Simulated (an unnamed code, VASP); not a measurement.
Two plane-wave programs on CaB6

The input INCAR:

```
ALGO     = Normal         # electronic algorithm
EDIFF    = 1E-6           # SCF threshold, eV
EDIFFG   = -0.01          # ionic threshold
ENCUT    = 600            # plane-wave cutoff, eV
GGA      = PE             # functional
IBRION   = 2              # ionic algorithm
ISIF     = 3              # what is computed and relaxed
ISMEAR   = 0              # smearing method
LASPH    = T              # aspherical terms in the spheres
LCHARG   = F              # write CHGCAR
LREAL    = F              # projectors in reciprocal space
LWAVE    = F              # write WAVECAR
NELM     = 100            # most SCF steps
NSW      = 100            # ionic steps
PREC     = Accurate       # precision mode
SIGMA    = 0.01           # smearing width, eV
```

File KPOINTS:

```
k-points
0
Gamma
  8 8 8
```

POSCAR

```
CaB6
1.0
    4.1437636980      0.0000000000      0.0000000000
    0.0000000000      4.1437636980      0.0000000000
    0.0000000000      0.0000000000      4.1437636980
Ca B
1 6
Direct
    0.0000000000      0.0000000000      0.0000000000
    0.2013963541      0.5000000000      0.5000000000
    0.5000000000      0.2013963541      0.5000000000
    0.7986036459      0.5000000000      0.5000000000
    0.5000000000      0.7986036459      0.5000000000
    0.5000000000      0.5000000000      0.2013963541
    0.5000000000      0.5000000000      0.7986036459
```

Input for the unnamed code:

```yaml
crystal:
  lattice:
    - [4.143763698, 0.0, 0.0]
    - [0.0, 4.143763698, 0.0]
    - [0.0, 0.0, 4.143763698]
  atoms:
    - { symbol: Ca, position: [0.0, 0.0, 0.0] }
    - { symbol: B, position: [0.2013963541, 0.5, 0.5] }
    - { symbol: B, position: [0.5, 0.2013963541, 0.5] }
    - { symbol: B, position: [0.7986036459, 0.5, 0.5] }
    - { symbol: B, position: [0.5, 0.7986036459, 0.5] }
    - { symbol: B, position: [0.5, 0.5, 0.2013963541] }
    - { symbol: B, position: [0.5, 0.5, 0.7986036459] }
basis:
  ecutwfc: 420
kpoints:
  mp_grid: { grid: [8, 8, 8] }
hamiltonian:
  xc: pbe
scf:
  occupations: { method: gaussian, width: 0.01 }
output:
  forces: true
  stress: true
  eigenvalues: true
relax:
  adjacent_minimum: "off"
  f_tol: 0.01
  max_steps: 80
  cell: { stress_tol: 0.05 }
```

Change from the starting cell: species swapped into the GdB6 type (Pm-3m, No. 221).

Alike in both runs: task relaxation of cell and atoms; functional PBE; k mesh 8 × 8 × 8; occupations gaussian, width 0.01 eV; no spin polarisation.

|  | VASP | unnamed code |
| --- | --- | --- |
| version | VASP 6.6.1 | unnamed code |
| potentials or method | VASP PAW PBE potentials, release 64 (Ca_sv, B) | scalar-relativistic, plane waves, PAW |
| plane-wave cutoff (eV) | 600 | 420 |
| valence electrons in the cell | 28 | 28 |

|  | VASP | unnamed code | unnamed code less VASP |
| --- | --- | --- | --- |
| gap on the k mesh at the Fermi level, each at its own relaxed structure (eV) | 0.07 | 0.07 | 0.000 |
| relaxed volume (Å³/atom) | 10.20 | 10.20 | -0.005 |
| relaxed length of the cell vector where the two differ most in proportion (Å) | 4.149 | 4.148 | -0.0007 |

How long it took:

|  | unnamed code | VASP |
| --- | --- | --- |
| wall time | 8.1 s | not given |
| run on | 1 thread | 1 core |
| processor | Intel Xeon at 2.3 GHz | Intel Xeon Platinum 8259CL (Skylake/Cascade Lake) |
| launch command | `dft run input.yaml --threads 1 --pin off --max-ram 2560MiB --backend cpu --events-out ev --progress --plain --runs-dir out` | `mpirun -np 1 vasp_std > vasp.out` |

Each run was timed once on a host shared with other jobs, which can slow it. The unnamed code's time covers its whole relaxation, of 4 steps. The unnamed code was a development build. These times show the scale of the cost.
